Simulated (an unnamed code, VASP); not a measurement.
# ZnCd3Te4: VASP beside the unnamed code

The input INCAR:

```
PREC     = Accurate       # precision mode
ENCUT    = 500            # plane-wave cutoff, eV
EDIFF    = 1E-6           # SCF threshold, eV
ISMEAR   = 0              # smearing method
SIGMA    = 0.1            # smearing width, eV
LREAL    = False          # projectors in reciprocal space
LASPH    = True           # aspherical terms in the spheres
NELM     = 120            # most SCF steps
ALGO     = Normal         # electronic algorithm
ISIF     = 2              # what is computed and relaxed
LWAVE    = False          # write WAVECAR
LCHARG   = True           # write CHGCAR
GGA      = PS             # functional
LELF     = True           # ELF
LVHAR    = True         
NBANDS   = 46             # bands
GGA_COMPAT= False
```

Contents of KPOINTS:

```
Automatic mesh
0
Gamma
  4 4 4
```

POSCAR

```
ZnCd3Te4
1.0
    0.0000000000      3.1933750000     -3.1933750000
   -3.1933750000     -6.3867500000     -3.1933750000
   -6.3867500000      3.1933750000      3.1933750000
Zn Cd Te
1 3 4
Direct
    0.7500000000      0.5000000000      0.2500000000
    0.0000000000      0.0000000000      0.0000000000
    0.2500000000      0.5000000000      0.7500000000
    0.5000000000      0.0000000000      0.5000000000
    0.3125000000      0.6250000000      0.4375000000
    0.5625000000      0.1250000000      0.1875000000
    0.8125000000      0.6250000000      0.9375000000
    0.0625000000      0.1250000000      0.6875000000
```

Input for the unnamed code:

```yaml
crystal:
  lattice:
    - [0.0, 3.193375, -3.193375]
    - [-3.193375, -6.38675, -3.193375]
    - [-6.38675, 3.193375, 3.193375]
  atoms:
    - { symbol: Zn, position: [0.75, 0.5, 0.25] }
    - { symbol: Cd, position: [0.0, 0.0, 0.0] }
    - { symbol: Cd, position: [0.25, 0.5, 0.75] }
    - { symbol: Cd, position: [0.5, 0.0, 0.5] }
    - { symbol: Te, position: [0.3125, 0.625, 0.4375] }
    - { symbol: Te, position: [0.5625, 0.125, 0.1875] }
    - { symbol: Te, position: [0.8125, 0.625, 0.9375] }
    - { symbol: Te, position: [0.0625, 0.125, 0.6875] }
basis:
  ecutwfc: 420
kpoints:
  mp_grid: { grid: [4, 4, 4] }
hamiltonian:
  xc: pbesol
  pseudopotentials: { kind: paw, paw: { folder: soft_1 } }
scf:
  occupations: { method: gaussian, width: 0.1 }
output:
  forces: true
  stress: true
  eigenvalues: true
```

Alike in both runs: task single point; functional PBEsol; k mesh 4 × 4 × 4; occupations gaussian, width 0.1 eV; no spin polarisation.

```csv
,VASP,unnamed code
version,VASP 6.6.1,unnamed code
potentials or method,"VASP PAW PBE potentials, release 64 (Zn, Cd, Te)","scalar-relativistic, plane waves, PAW"
plane-wave cutoff (eV),500,420
valence electrons in the cell,72,136
```

The unnamed code gave:

```
gap on the k mesh at the Fermi level (eV)                     : 0.71
least direct gap on the mesh (eV)                             : 0.71
pressure (GPa)                                                : 0.3
traceless stress, the component that is largest in VASP (GPa) : -0.14
rms of the force components (eV/Å)                            : 0.298
```

Which values does VASP return?

gap on the k mesh at the Fermi level (eV): 0.71; least direct gap on the mesh (eV): 0.71; pressure (GPa): 0.5; traceless stress, the component that is largest in VASP (GPa): -0.14; rms of the force components (eV/Å): 0.303.

VASP's potentials were made for PBE, not for PBEsol, and the unnamed code warns of the same on its side. Atom by atom the forces differ by 0.005 eV/Å (rms over components). The functional is the same, so the differences come from potentials, cutoffs and numerics. VASP's potentials hold 72 valence electrons a cell and the unnamed code's 136, so a difference there can come from the potentials and not from the codes.

Neither program's run includes spin-orbit coupling.

Run times:

- unnamed code: 8.9 s of wall time on 4 threads of an Intel Xeon Platinum 8375C (Ice Lake), started by `dft run input.yaml --threads 4 --pin off --max-ram 12288MiB --backend cpu --events-out ev --progress --plain --runs-dir out`.

Each run was timed once on a host shared with other jobs, which can slow it. A run may also have computed things that aren't shown. The unnamed code was a development build. These times show the scale of the cost.
